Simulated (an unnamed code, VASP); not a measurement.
**One calculation of Ge3Te2S, two programs**

```xyz
6
Lattice="6.2051 0.0000 0.0000 -3.1026 5.3738 0.0000 0.0000 0.0000 4.5830" Properties=species:S:1:pos:R:3 pbc="T T T"
Ge   -1.5513    2.6869    4.5602
Ge    3.1026    0.0000    4.5602
Ge    1.5513    2.6869    4.5602
Te    3.1026    1.7913    2.2738
Te    0.0000    3.5825    2.2738
S     0.0000    0.0000    0.8828
```

Change from the starting cell: species swapped into the NaSn2Pd3 type (P6mm, No. 183).

Alike in both runs: task relaxation of cell and atoms; functional PBE; k mesh 3 × 3 × 4; occupations gaussian, width 0.1 eV; no spin polarisation.

|  | VASP | unnamed code |
| --- | --- | --- |
| version | VASP 6.6.1 | unnamed code |
| potentials or method | VASP PAW PBE potentials, release 64 (Ge_d, Te, S), cutoff 600 eV | scalar-relativistic, plane waves, PAW |
| valence electrons in the cell | 60 | 80 |

|  | VASP | unnamed code | unnamed code less VASP |
| --- | --- | --- | --- |
| gap on the k mesh at the Fermi level, each at its own relaxed structure (eV) | none | none | - |
| relaxed volume (Å³/atom) | 29.74 | 29.25 | -0.493 |
| relaxed length of the cell vector where the two differ most in proportion (Å) | 5.119 | 5.043 | -0.0768 |

A gap of «none» marks a metal or a gap that the smearing closes. VASP's potentials hold 60 valence electrons a cell and the unnamed code's 80, so a difference there can come from the potentials and not from the codes.

The k mesh is coarse, so the values compare programs but aren't converged. Neither program's run includes spin-orbit coupling. Noted on VASP's run: the volume moved by over 15 %.

How long it took:

|  | VASP | unnamed code |
| --- | --- | --- |
| wall time | not given | 68 s |
| run on | 1 core | 1 thread |
| processor | Intel Xeon Platinum 8488C (Sapphire Rapids) | Intel Xeon at 2.7 GHz |
| launch command | `mpirun -np 1 vasp_std > vasp.out` | `dft run input.yaml --threads 1 --pin off --max-ram 2560MiB --backend cpu --events-out ev --progress --plain --runs-dir out` |

Each run was timed once on a host shared with other jobs, which can slow it. The unnamed code's time covers its whole relaxation, of 9 steps. The unnamed code was a development build. These times show the scale of the cost.
